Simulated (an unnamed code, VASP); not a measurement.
**GaW2: VASP beside the unnamed code**

```
CELL_PARAMETERS angstrom
0.00000 2.97464 2.97464
2.97464 0.00000 2.97464
2.97464 2.97464 0.00000
ATOMIC_POSITIONS crystal
Ga 0.00000 0.00000 0.00000
W 0.25000 0.25000 0.25000
W 0.75000 0.75000 0.75000
```

Alike in both runs: functional PBE; k mesh 6 × 6 × 6; occupations gaussian, width 0.1 eV; no spin polarisation.

The unnamed code relaxed the structure, and its values are those at the end. VASP's run is a single point on that final structure, the one shown.

|  | VASP | unnamed code |
| --- | --- | --- |
| version | VASP 6.6.1 | unnamed code |
| potentials or method | VASP PAW PBE potentials, release 64 (Ga_d, W_sv) | scalar-relativistic, plane waves, PAW |
| plane-wave cutoff (eV) | 520 | 420 |
| valence electrons in the cell | 41 | 41 |

The unnamed code gave:

```
gap on the k mesh at the Fermi level (eV) : none
pressure (GPa)                            : 0.1
```

**Question.** What did VASP give for the same quantities?

**Answer.** gap on the k mesh at the Fermi level (eV): none; pressure (GPa): 0.5.

A gap of «none» marks a metal or a gap that the smearing closes. With one functional, cell and mesh, what is left measures potentials, basis and numerics.

Spin-orbit coupling is off throughout.

How long it took:

- unnamed code: 9.5 s of wall time on 1 thread of an Arm Neoverse V1, started by `dft run input.yaml --threads 1 --pin off --max-ram 2560MiB --backend cpu --events-out ev --progress --plain --runs-dir out`.

Each run was timed once on a host shared with other jobs, which can slow it. The unnamed code's time covers its whole relaxation, of 5 steps. The unnamed code was a development build. These times show the scale of the cost.
